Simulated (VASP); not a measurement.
A run of VASP 6.6.1:

INCAR

```
SYSTEM = BeTe2
PREC = Accurate ; ENCUT = 600
EDIFF = 1E-6 ; ISMEAR = 0
SIGMA = 0.1 ; LREAL = .False.
LASPH = .True. ; NELM = 120
ALGO = Normal ; ISIF = 2
LWAVE = .False. ; LCHARG = .True.
GGA = PE ; LELF = .True.
LVHAR = .True. ; NBANDS = 14
GGA_COMPAT = .False.
```

File KPOINTS:

```
regular mesh
0
Gamma
  6 6 4
  0 0 0
```

File POSCAR:

```
BeTe2
1.0
    3.5138467104      0.0000000000      0.0000000000
   -1.7569233552      3.0430805162      0.0000000000
    0.0000000000      0.0000000000      7.1680790727
Be Te
1 2
Direct
    0.3333333333      0.6666666667      0.0000495884
    0.3333333333      0.6666666667      0.3328682601
    0.0000000000      0.0000000000      0.8226173015
```

Potentials or basis: VASP PAW PBE potentials, release 64 (Be, Te).

Run with:

```console
$ cat potpaw_PBE.64/Be/POTCAR potpaw_PBE.64/Te/POTCAR > POTCAR
$ mpirun -np 1 vasp_std > vasp.out
```

Hardware: 1 thread of Intel Xeon 8481C (shared host).

Question: Estimate the wall time of this run.

Answer: Wall time 33 s on 1 thread of Intel Xeon 8481C (shared host), peak memory 0.21 GiB. Counts: scf iterations 13, k points 24.
